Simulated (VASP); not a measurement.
Write the native input for VASP 6.6.1 that does the following.

| Property | Result |
| --- | --- |
| Task | single point |
| Functional | PBE |
| Potentials or basis | VASP PAW PBE potentials, release 64 (Na_pv, Yb, Ge_d, Se) |
| Cutoff | 690 eV |
| k mesh | 2 × 2 × 3 |
| Occupations | gaussian, width 0.15 eV |
| Spin | collinear spin, ferromagnetic start |
| Starting moments | [0.0, 0.0, 0.0, 1.0, 0.0, 0.0] μB |
| Dipole correction | no |
| Second try | not_converged |
| Further INCAR settings | ALGO = All; EDIFF = 1e-06; NBANDS = 46 |

The structure of Na3YbGeSe lies in POSCAR:

```
Na3YbGeSe
1.0
    6.7571145660      0.0000000000      0.0000000000
   -3.3785572830      5.8518328705      0.0000000000
    0.0000000000      0.0000000000      4.3082599495
Na Yb Ge Se
3 1 1 1
Direct
    0.0144362118      0.5072181059      0.5000000000
    0.4927818941      0.5072181059      0.5000000000
    0.4927818941      0.9855637882      0.5000000000
    0.0000000000      0.0000000000      0.0000000000
    0.6666666667      0.3333333333      0.0000000000
    0.3333333333      0.6666666667      0.0000000000
```

The cell was generated, and may not be a known phase.

The input as run:

INCAR

```
SYSTEM = Na3YbGeSe
ALGO = All ; EDIFF = 1E-6
ENCUT = 690 ; GGA = PE
GGA_COMPAT = .FALSE. ; ISEARCH = 1
ISIF = 2 ; ISMEAR = 0
ISPIN = 2 ; KPAR = 4
LASPH = .TRUE. ; LCHARG = .FALSE.
LMAXMIX = 6 ; LORBIT = 11
LREAL = .FALSE. ; LWAVE = .FALSE.
MAGMOM = 0 0 0 1 0 0 ; NBANDS = 46
NELM = 300 ; PREC = Accurate
SIGMA = 0.15
```

KPOINTS

```
k-points
0
G
  2 2 3
  0 0 0
```

Potentials or basis: VASP PAW PBE potentials, release 64 (Na_pv, Yb, Ge_d, Se).

Launch:

```sh
$ cat potpaw_PBE.64/Na_pv/POTCAR potpaw_PBE.64/Yb/POTCAR potpaw_PBE.64/Ge_d/POTCAR potpaw_PBE.64/Se/POTCAR > POTCAR
$ mpirun -np 4 vasp_std > vasp.out
```

It gave:

- Pressure: 0.2 GPa
- Largest force: 0.011 eV/Å
- Net moment: 0.09 μB per cell
- Valence electrons inside the program's atomic spheres: Na 6.08; Yb 21.98; Ge 12.16; Se 3.85

Caveat: the k points lie up to 0.54 Å⁻¹ apart.

Run time: 3.6 min on 4 MPI ranks on Intel(R) Xeon(R) 6975P-C (Granite Rapids), with other jobs on the host, peak memory 0.59 GiB a rank.
